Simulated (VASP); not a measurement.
**ZnO: single point with PBE**

ZnO:

```
CELL_PARAMETERS angstrom
3.20490 0.00000 0.00000
-1.60245 2.77552 0.00000
0.00000 0.00000 5.12160
ATOMIC_POSITIONS crystal
Zn 0.33333 0.66667 0.00000
Zn 0.66667 0.33333 0.50000
O 0.33333 0.66667 0.38330
O 0.66667 0.33333 0.88330
```

- Program: VASP 6.6.1
- Task: single point
- Functional: PBE
- Potentials or basis: VASP PAW PBE potentials, release 64 (Zn, O)
- Cutoff: 600 eV
- k mesh: 8 × 8 × 5
- Occupations: fermi-dirac, width 0.05 eV
- Spin: no spin polarisation

The pressure is 13.2 GPa and the largest force is 0.055 eV/Å. The band gap on the k mesh is 0.86 eV.

Forces on the atoms (eV/Å):
```
Zn   0.000  0.000  0.055
Zn   0.000  0.000  0.055
O    0.000  0.000 -0.055
O    0.000  0.000 -0.055
```

Stress tensor (GPa, compression positive):
```
13.28  0.00  0.00
 0.00 13.28  0.00
 0.00  0.00 13.15
```

Levels at points of the mesh, in eV from the valence-band top:
```tsv
k point	band 15	band 16	band 17	band 18	band 19	band 20	band 21	band 22
(0.00, 0.00, 0.00)	-0.83	-0.12	0.00	0.00	0.86	5.34	8.41	13.04
(0.50, 0.00, 0.00)	-2.94	-2.43	-1.33	-0.94	5.96	6.91	7.71	8.75
```

It took 32 s on 1 thread of Intel(R) Xeon(R) Platinum 8488C (Sapphire Rapids) (shared host), peak memory 0.19 GiB.

Caveat: the cell stands under pressure.
